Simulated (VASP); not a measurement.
The system is MgSe.

```
Mg Se
1.0
     0.00000    3.06275    3.06275
     3.06275    0.00000    3.06275
     3.06275    3.06275    0.00000
Mg Se
1 1
Direct
  0.00000 0.00000 0.00000
  0.25000 0.25000 0.25000
```

This cell differs from its parent crystal: strain +3.0%.

Base run:

| Item | Value |
| --- | --- |
| Program | VASP 6.6.1 |
| Functional | r2SCAN |
| Potentials or basis | VASP PAW PBE potentials, release 64 (Mg, Se) |
| Cutoff | 660 eV |
| k mesh | 8 × 8 × 8 |
| Occupations | gaussian, width 0.01 eV |
| Spin | no spin polarisation |

Its results: band gap on the k mesh 2.92 eV, direct; pressure -3.9 GPa.

**Question.** The run is repeated on the same cell with these changes: functional from r2SCAN to PBE; cutoff from 660 eV to 600 eV; k mesh from 8 × 8 × 8 to 4 × 4 × 4. What comes out?

**Answer.** Band gap on the k mesh 2.26 eV, direct; pressure -2.5 GPa.

Several settings changed at once, so the effect can't be laid on one alone.

Caveats: some runs use coarse meshes; the PAW data sets were made with another functional, which shifts forces and pressure a little (some runs).

Wall times with 2 atoms in the input: PBE single point, 7.2 s; r2SCAN single point, 50 s. They ran on one MPI rank of Intel Xeon Platinum 8375C (Ice Lake). Launch command: `mpirun -np 1 vasp_std > vasp.out`. Each time covers all that its run computed. The hosts were shared with other jobs.
